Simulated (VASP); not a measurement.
# GaP in VASP: notebook

The runs below take GaP through single point, with PBE+D3(BJ).

Program: VASP 6.6.1. These are calculated values, not measurements. Logs are shortened: lines on timing, memory, paths and dates and some standing lists are left out, and cuts for length are marked.

**1. The cell of the first run**

The cell holds a slab with vacuum, 4 atoms: a = 3.881 Å, b = 3.881 Å, c = 18.294 Å, α = 90.00°, β = 90.00°, γ = 120.00°.

**2. Single point, PBE+D3(BJ) (layers slid over each other, then relaxed in part)**

File INCAR:

```
SYSTEM = GaP
ALGO = Normal ; DIPOL = 0.5 0.5 0.350
EDIFF = 1E-6 ; ENCUT = 400
GGA = PE ; GGA_COMPAT = .FALSE.
IDIPOL = 3 ; ISIF = 2
ISMEAR = 0 ; IVDW = 12
LASPH = .TRUE. ; LCHARG = .TRUE.
LDIPOL = .TRUE. ; LELF = .TRUE.
LREAL = .FALSE. ; LVACPOTAV = .TRUE.
LVHAR = .TRUE. ; LWAVE = .FALSE.
NBANDS = 26 ; NELM = 120
NELMDL = -8 ; PREC = Accurate
SIGMA = 0.05
```

File KPOINTS:

```
k-points
0
G
  9 9 1
  0 0 0
```

File POSCAR:

```
GaP
1.0
    3.8812078870      0.0000000000      0.0000000000
   -1.9406039435      3.3612246275      0.0000000000
    0.0000000000      0.0000000000     18.2936108816
Ga P
2 2
Direct
    0.3333333333      0.6666666667      0.2776614106
    0.0000000000      1.1666666667      0.4522821807
    0.6666666667      0.3333333333      0.2459875215
    0.3333333333      0.8333333333      0.4222078446
```

Potentials or basis: VASP PAW PBE potentials, release 64 (Ga_d, P).

Started as:

```bash
$ cat potpaw_PBE.64/Ga_d/POTCAR potpaw_PBE.64/P/POTCAR > POTCAR
$ mpirun -np 1 vasp_std > vasp.out
```

OUTCAR:

```text
SYSTEM = GaP
   EDIFF = 1E-6
   ENCUT = 400
   GGA = PE
   ISIF = 2
   ISMEAR = 0
   IVDW = 12
   LASPH = .TRUE.
   LREAL = .FALSE.
   NELM = 120
   NELMDL = -8
   PREC = Accurate
 IVDW          = 12

 ion  position               nearest neighbor table
   1  0.333  0.667  0.278-   3 2.31   3 2.31   3 2.31   4 2.72
   2  0.000  0.167  0.452-   4 2.31   4 2.31   4 2.31
   3  0.667  0.333  0.246-   1 2.31   1 2.31   1 2.31
   4  0.333  0.833  0.422-   2 2.31   2 2.31   2 2.31   1 2.72

  LATTYP: Found a hexagonal cell.
 ALAT       =     3.8812078870
 C/A-ratio  =     4.7133808377

  Lattice vectors:

 A1 = (   3.8812078870,   0.0000000000,   0.0000000000)
 A2 = (  -1.9406039435,   3.3612246275,   0.0000000000)
 A3 = (   0.0000000000,   0.0000000000,  18.2936108816)

Analysis of symmetry for initial positions (statically):
=====================================================================
 Subroutine PRICEL returns:
 Original cell was already a primitive cell.

 Routine SETGRP: Setting up the symmetry group for a
 hexagonal supercell.

 Subroutine GETGRP returns: Found  1 space group operations
 (whereof  1 operations were pure point group operations)
 out of a pool of 24 trial point group operations.

The static configuration has the point symmetry C_1 .

Analysis of symmetry for dynamics (positions and initial velocities):
=====================================================================
 Subroutine PRICEL returns:
 Original cell was already a primitive cell.

 Routine SETGRP: Setting up the symmetry group for a
 hexagonal supercell.

 Subroutine GETGRP returns: Found  1 space group operations
 (whereof  1 operations were pure point group operations)
 out of a pool of 24 trial point group operations.

The dynamic configuration has the point symmetry C_1 .

 Subroutine INISYM returns: Found  1 space group operations
 (whereof  1 operations are pure point group operations),
 and found     1 'primitive' translations

----------------------------------------------------------------------------------------

                                     Primitive cell

  volume of cell :     238.6513

  direct lattice vectors                    reciprocal lattice vectors
     3.881207887  0.000000000  0.000000000     0.257651749  0.148755307  0.000000000
    -1.940603943  3.361224627  0.000000000     0.000000000  0.297510613  0.000000000
     0.000000000  0.000000000 18.293610882     0.000000000  0.000000000  0.054663894

  length of vectors
     3.881207887  3.881207887 18.293610882     0.297510613  0.297510613  0.054663894

  position of ions in fractional coordinates (direct lattice)
     0.333333333  0.666666667  0.277661411
     0.000000000  0.166666667  0.452282181
     0.666666667  0.333333333  0.245987521
     0.333333333  0.833333333  0.422207845

  ion indices of the primitive-cell ions
   primitive index   ion index
                 1           1
                 2           2
                 3           3
                 4           4

----------------------------------------------------------------------------------------

 KPOINTS: k-points

Automatic generation of k-mesh.
 Grid dimensions read from file:
 generate k-points for:    9    9    1

 Generating k-lattice:

  Cartesian coordinates                     Fractional coordinates (reciprocal lattice)
     0.028627972  0.016528367  0.000000000     0.111111111 -0.000000000  0.000000000
     0.000000000  0.033056735  0.000000000     0.000000000  0.111111111  0.000000000
     0.000000000  0.000000000  0.054663894     0.000000000  0.000000000  1.000000000

  Length of vectors
     0.033056735  0.033056735  0.054663894

  Shift w.r.t. Gamma in fractional coordinates (k-lattice)
     0.000000000  0.000000000  0.000000000

 Subroutine IBZKPT returns following result:
 ===========================================

 Found     41 irreducible k-points:

 Following reciprocal coordinates:
            Coordinates               Weight
  0.000000  0.000000  0.000000      1.000000
  0.111111 -0.000000  0.000000      2.000000
  0.000000  0.111111  0.000000      2.000000
 -0.111111  0.111111  0.000000      2.000000
  0.222222  0.000000  0.000000      2.000000
  0.000000  0.222222  0.000000      2.000000
[... 16 lines left out ...]
  0.333333  0.111111  0.000000      2.000000
 -0.111111  0.444444  0.000000      2.000000
 [... further k-points ...]
   k-points           NKPTS =     41   k-points in BZ     NKDIM =     41   number of bands    NBANDS=     26
   number of dos      NEDOS =    301   number of ions     NIONS =      4
   total plane-waves  NPLWV =  94080
   dimension x,y,z NGX =    28 NGY =   28 NGZ =  120
   dimension x,y,z NGXF=    56 NGYF=   56 NGZF=  240
   ions per type =               2   2
   NGX,Y,Z   is equivalent  to a cutoff of  11.99, 11.99, 10.91 a.u.
   NGXF,Y,Z  is equivalent  to a cutoff of  23.99, 23.99, 21.81 a.u.
 SYSTEM =  GaP
   PREC   = accura    normal or accurate (medium, high low for compatibility)
   ISTART =      0    job   : 0-new  1-cont  2-samecut
   ICHARG =      2    charge: 1-file 2-atom 10-const
   ISPIN  =      1    spin polarized calculation?
   LNONCOLLINEAR =      F non collinear calculations
   LSORBIT =      F    spin-orbit coupling
   LASPH  =      T    aspherical Exc in radial PAW
   ENCUT  =  400.0 eV  29.40 Ry    5.42 a.u.   6.33  6.33 29.83*2*pi/ulx,y,z
   NELM   =    120;   NELMIN=  2; NELMDL= -8     # of ELM steps
   EDIFF  = 0.1E-05   stopping-criterion for ELM
   LREAL  =      F    real-space projection
   EDIFFG = 0.1E-04   stopping-criterion for IOM
   NSW    =      0    number of steps for IOM
   IBRION =     -1    ionic relax: 0-MD 1-quasi-New 2-CG
   NFREE  =      0    steps in history (QN), initial steepest desc. (CG)
   ISIF   =      2    stress and relaxation
   ISYM   =      2    0-nonsym 1-usesym 2-fastsym
   POTIM  = 0.5000    time-step for ionic-motion
   TEBEG  =    0.0;   TEEND  =   0.0 temperature during run
   PSTRESS=    0.0 pullay stress
   NELECT =      36.0000    total number of electrons
   NUPDOWN=      -1.0000    fix difference up-down
   EMIN   =  10.00;   EMAX   =-10.00  energy-range for DOS
   EFERMI =   0.00;   METHOD = LEGACY
   ISMEAR =     0;   SIGMA  =   0.05  broadening in eV -4-tet -1-fermi 0-gaus
   EFERMI_NEDOS =   21; number of points for ismear=-14 and -15
   IALGO  =     38    algorithm
   IMIX   =      4    mixing-type and parameters
     AMIX     =   0.40;   BMIX     =  1.00
     AMIX_MAG =   1.60;   BMIX_MAG =  1.00
  volume/ion in A,a.u.               =      59.66       402.62
  Fermi-wavevector in a.u.,A,eV,Ry     =   0.871474  1.646847 10.333172  0.759467
  Thomas-Fermi vector in A             =   1.990587
   LORBIT       =      0    0 simple, 1 ext, 2 COOP (PROOUT), +10 PAW based schemes
   GGA     = PE    functional components
   LHFCALC =     F    Hartree Fock is set to
   AEXX    =    0.0000 exact exchange contribution
   IVDW    =    12    specifies the selected vdW correction
   LEPSILON=     F    determine dielectric tensor
   LRPA    =     F    only Hartree local field effects (RPA)
 non-spin polarized calculation
 Gauss-broadening in eV      SIGMA  =   0.05
  energy-cutoff  :      400.00
  volume of cell :      238.65
 maximum number of plane-waves:      4367
 NGX is ok and might be reduce to    28
   NGX = 13   NGY = 13   NGZ = 59

 number of electron      35.9999997 magnetization

 dipolmoment           0.000000      0.000000     -0.156990 electrons x Angstroem

 Free energy of the ion-electron system (eV)
  ---------------------------------------------------
  ext. energy  EPLUGINS =         0.00000000
  ---------------------------------------------------
  free energy    TOTEN  =       -16.59333450 eV

  energy without entropy =      -16.59333450  energy(sigma->0) =      -16.59333450

 E-fermi :  -1.3280     XC(G=0):  -4.1263

 val. band max:       -1.5557986283   @ k =   0.4444   0.3333   0.0000
 cond. band min:      -0.8670702607   @ k =   0.3333   0.3333   0.0000
 fundamental gap:      0.6887283676
 Fermi energy:        -1.3279730203

 k-point     1 :       0.0000    0.0000    0.0000
  band No.  band energies     occupation
      1     -17.1089      2.00000
      2     -17.0073      2.00000
      3     -16.9958      2.00000
      4     -16.9417      2.00000
      5     -16.9250      2.00000
      6     -15.9033      2.00000
[... 18 lines left out ...]
     25       3.4144      0.00000
     26       3.4332      0.00000

 k-point     2 :       0.1111   -0.0000    0.0000
  band No.  band energies     occupation
      1     -17.1042      2.00000
      2     -17.0082      2.00000
      3     -16.9964      2.00000
      4     -16.9416      2.00000
      5     -16.9235      2.00000
      6     -15.8988      2.00000
[... 18 lines left out ...]
     25       3.2870      0.00000
     26       3.7690      0.00000

 k-point     3 :       0.0000    0.1111    0.0000
  band No.  band energies     occupation
      1     -17.1052      2.00000
      2     -17.0102      2.00000
      3     -16.9936      2.00000
      4     -16.9384      2.00000
      5     -16.9266      2.00000
      6     -15.8986      2.00000
[... 18 lines left out ...]
     25       3.4202      0.00000
     26       3.8022      0.00000

 k-point     4 :      -0.1111    0.1111    0.0000
  band No.  band energies     occupation
      1     -17.1037      2.00000
      2     -17.0066      2.00000
      3     -16.9982      2.00000
      4     -16.9429      2.00000
      5     -16.9224      2.00000
      6     -15.8992      2.00000
[... 18 lines left out ...]
     25       3.2679      0.00000
     26       3.8253      0.00000
[... 496 lines left out ...]
      1     -17.0885      2.00000
      2     -17.0152      2.00000
      3     -16.9952      2.00000
      4     -16.9475      2.00000
      5     -16.9084      2.00000
      6     -15.8850      2.00000
[... 18 lines left out ...]
     25       4.0908      0.00000
     26       4.6657      0.00000

 k-point    23 :       0.3333    0.1111    0.0000
  band No.  band energies     occupation
      1     -17.0908      2.00000
      2     -17.0183      2.00000
      3     -16.9896      2.00000
      4     -16.9439      2.00000
      5     -16.9027      2.00000
      6     -15.8816      2.00000
[... 18 lines left out ...]
     25       4.8868      0.00000
     26       5.4444      0.00000

 k-point    24 :      -0.1111    0.4444    0.0000
  band No.  band energies     occupation
      1     -17.0974      2.00000
      2     -17.0129      2.00000
      3     -16.9883      2.00000
      4     -16.9391      2.00000
      5     -16.9078      2.00000
      6     -15.8801      2.00000
[... 18 lines left out ...]
     25       4.9340      0.00000
     26       5.2234      0.00000

 [... further k-points ...]

------------------------ aborting loop because EDIFF is reached ----------------------------------------

 Edisp (eV)   -0.82416

 E8    (eV) :    -0.3657

  FORCE on cell =-STRESS in cart. coord.  units (eV):
  Direction    XX          YY          ZZ          XY          YZ          ZX
  --------------------------------------------------------------------------------------
  -------------------------------------------------------------------------------------
  Total      -0.71814    -0.40122    -0.10396     0.26890    -0.58697     0.26503
  in kB      -4.82118    -2.69359    -0.69795     1.80524    -3.94057     1.77924
  external pressure =       -2.74 kB  Pullay stress =        0.00 kB

 VOLUME and BASIS-vectors are now :
 -----------------------------------------------------------------------------
  energy-cutoff  :      400.00
  volume of cell :      238.65
      direct lattice vectors                 reciprocal lattice vectors
     3.881207887  0.000000000  0.000000000     0.257651749  0.148755307  0.000000000
    -1.940603943  3.361224627  0.000000000     0.000000000  0.297510613  0.000000000
     0.000000000  0.000000000 18.293610882     0.000000000  0.000000000  0.054663894

 POSITION                                       TOTAL-FORCE (eV/Angst)
 -----------------------------------------------------------------------------------
     -0.00000      2.24082      5.07943        -0.025654     -0.000372     -0.002432
     -0.32343      0.56020      8.27387        -0.068902      0.122141     -0.001747
      1.94060      1.12041      4.50000        -0.073368      0.203962     -0.001266
     -0.32343      2.80102      7.72371         0.167924     -0.325731      0.005445
 -----------------------------------------------------------------------------------
    total drift:                                0.000724     -0.001407     -0.000237

  FREE ENERGIE OF THE ION-ELECTRON SYSTEM (eV)
  ---------------------------------------------------
  free  energy   TOTEN  =       -17.4174957015 eV

  energy  without entropy=      -17.4174957015  energy(sigma->0) =      -17.41749570

 vacuum level on the upper side and lower side of the slab         2.188         4.365
```

It took 6.7 min on 1 thread of Intel Xeon 8259CL, shared host; peak memory 0.38 GiB.

Results:

```yaml
Free_energy: -17.4175 eV
Largest_force: 0.367 eV/Å
Band_gap_on_the_k_mesh: 0.69 eV (least direct gap 0.80 eV)
Dispersion_energy_per_atom: -0.206 eV
```

Forces on the atoms (eV/Å):
```
Ga  -0.026  0.000 -0.002
Ga  -0.069  0.122 -0.002
P   -0.073  0.204 -0.001
P    0.168 -0.326  0.005
```

Caveat: the cell differs from its parent crystal (layers slid over each other, then relaxed in part); semilocal functionals underestimate gaps, and a narrow one can read as zero.

**3. Single point, PBE+D3(BJ) (layers slid over each other, then relaxed in part)**

File INCAR:

```
ALGO = Normal
DIPOL = 0.5 0.5 0.372
EDIFF = 1E-6
ENCUT = 400
GGA = PE
GGA_COMPAT = F
IDIPOL = 3
ISIF = 2
ISMEAR = 0
IVDW = 12
LASPH = T
LCHARG = F
LDIPOL = T
LREAL = F
LWAVE = F
NBANDS = 26
NELM = 120
NELMDL = -8
PREC = Accurate
SIGMA = 0.05
```

File KPOINTS:

```
k-points
0
Gamma
  9 9 1
```

File POSCAR:

```
GaP
1.0
    3.8812078870      0.0000000000      0.0000000000
   -1.9406039435      3.3612246275      0.0000000000
    0.0000000000      0.0000000000     18.2936108816
Ga P
2 2
Direct
    0.3333333333      0.6666666667      0.2687886883
    0.1666666667      1.6666666667      0.4975765066
    0.6666666667      0.3333333333      0.2459875215
    0.5000000000      1.3333333333      0.4751146809
```

Potentials or basis: VASP PAW PBE potentials, release 64 (Ga_d, P).

Started as:

```bash
$ cat potpaw_PBE.64/Ga_d/POTCAR potpaw_PBE.64/P/POTCAR > POTCAR
$ mpirun -np 1 vasp_std > vasp.out
```

OUTCAR:

```text
EDIFF = 1E-6
   ENCUT = 400
   GGA = PE
   ISIF = 2
   ISMEAR = 0
   IVDW = 12
   LASPH = T
   LREAL = F
   NELM = 120
   NELMDL = -8
   PREC = Accurate
 IVDW          = 12

 ion  position               nearest neighbor table
   1  0.333  0.667  0.269-   3 2.28   3 2.28   3 2.28
   2  0.167  0.667  0.498-   4 2.28   4 2.28   4 2.28
   3  0.667  0.333  0.246-   1 2.28   1 2.28   1 2.28
   4  0.500  0.333  0.475-   2 2.28   2 2.28   2 2.28

  LATTYP: Found a hexagonal cell.
 ALAT       =     3.8812078870
 C/A-ratio  =     4.7133808377
[... 903 lines left out ...]
  --------------------------------------------------------------------------------------
  -------------------------------------------------------------------------------------
  Total      -0.43885    -0.48332    -0.11501     0.01949     0.02308    -0.25051
  in kB      -2.94618    -3.24477    -0.77212     0.13086     0.15498    -1.68180
  external pressure =       -2.32 kB  Pullay stress =        0.00 kB

 VOLUME and BASIS-vectors are now :
 -----------------------------------------------------------------------------
  energy-cutoff  :      400.00
  volume of cell :      238.65
      direct lattice vectors                 reciprocal lattice vectors
     3.881207887  0.000000000  0.000000000     0.257651749  0.148755307  0.000000000
    -1.940603943  3.361224627  0.000000000     0.000000000  0.297510613  0.000000000
     0.000000000  0.000000000 18.293610882     0.000000000  0.000000000  0.054663894

 POSITION                                       TOTAL-FORCE (eV/Angst)
 -----------------------------------------------------------------------------------
     -0.00000      2.24082      4.91712        -0.006864     -0.005988      0.003973
     -0.64687      2.24082      9.10247         0.017953     -0.008198      0.003717
      1.94060      1.12041      4.50000         0.068037     -0.000123     -0.004611
      1.29374      1.12041      8.69156        -0.079125      0.014309     -0.003079
 -----------------------------------------------------------------------------------
    total drift:                               -0.000689     -0.001419     -0.000162

  FREE ENERGIE OF THE ION-ELECTRON SYSTEM (eV)
  ---------------------------------------------------
  free  energy   TOTEN  =       -17.1789937148 eV

  energy  without entropy=      -17.1789937148  energy(sigma->0) =      -17.17899371

 vacuum level on the upper side and lower side of the slab         2.437         4.061
```

stdout:

```text
POSCAR found type information on POSCAR GaP
 POSCAR found :  2 types and       4 ions
 scaLAPACK will be used
 LDA part: xc-table for (Slater+PW92), standard interpolation
 POSCAR, INCAR and KPOINTS ok, starting setup
 FFT: planning ... GRIDC
 FFT: planning ... GRID_SOFT
 FFT: planning ... GRID
 WAVECAR not read
 entering main loop
```

It took 6.1 min on 1 thread of Intel Xeon 8259CL, shared host; peak memory 0.38 GiB.

What came out:

- Free energy: -17.1790 eV
- Largest force: 0.080 eV/Å
- Band gap on the k mesh: 0.87 eV (least direct gap 1.05 eV)
- Dispersion energy per atom: -0.173 eV

Forces on the atoms (eV/Å):
```
Ga  -0.007 -0.006  0.004
Ga   0.018 -0.008  0.004
P    0.068  0.000 -0.005
P   -0.079  0.014 -0.003
```

Levels at points of the mesh, in eV from the valence-band top:
```csv
k point,band 14,band 15,band 16,band 17,band 18,band 19,band 20,band 21,band 22,band 23
"(0.00, 0.00, 0.00)",-2.19,-1.32,-1.31,-0.48,-0.48,0.87,1.73,2.91,3.99,4.00
```

Caveat: the cell differs from its parent crystal (layers slid over each other, then relaxed in part).

(Part 1 of 2 ends here.)
